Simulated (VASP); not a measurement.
Write the native input for VASP 6.6.1 that does the following.

* Task: single point
* Functional: PBEsol
* Dispersion: D3(BJ)
* Potentials or basis: VASP PAW PBE potentials, release 64 (Mg)
* Cutoff: 600 eV
* k mesh: 8 × 8 × 5
* Occupations: fermi-dirac, width 0.02 eV
* Spin: no spin polarisation
* Dipole correction: no
* Further INCAR settings: ALGO = Normal; EDIFF = 1e-06; NBANDS = 9

The structure of Mg lies in POSCAR:

```
Mg
1.0
    3.2093000000      0.0000000000      0.0000000000
   -1.6046500000      2.7793353284      0.0000000000
    0.0000000000      0.0000000000      5.2103000000
Mg
2
Direct
    0.3333330000      0.6666670000      0.2500000000
    0.6666670000      0.3333330000      0.7500000000
```

The input as run:

INCAR

```
PREC = Accurate
ENCUT = 600
EDIFF = 1E-6
ISMEAR = -1
SIGMA = 0.02
LREAL = F
LASPH = T
NELM = 120
ALGO = Normal
ISIF = 2
LWAVE = F
LCHARG = F
GGA = PS
IVDW = 12
NBANDS = 9
GGA_COMPAT = F
```

KPOINTS

```
Automatic mesh
0
Gamma
  8 8 5
```

Potentials or basis: VASP PAW PBE potentials, release 64 (Mg).

Launch:

```sh
$ cat potpaw_PBE.64/Mg/POTCAR > POTCAR
$ mpirun -np 1 vasp_std > vasp.out
```

It gave:

| Property | Result |
| --- | --- |
| Pressure | -3.0 GPa |
| Band gap on the k mesh | zero (bands 2 and 3 overlap by 2.23 eV) |
| Dispersion energy per atom | -0.258 eV |

Caveat: three body term missing; the PAW data sets were made with another functional, which shifts forces and pressure a little.

Run time: 13 s on 1 thread of Intel Xeon 8481C (shared host), peak memory 0.18 GiB.
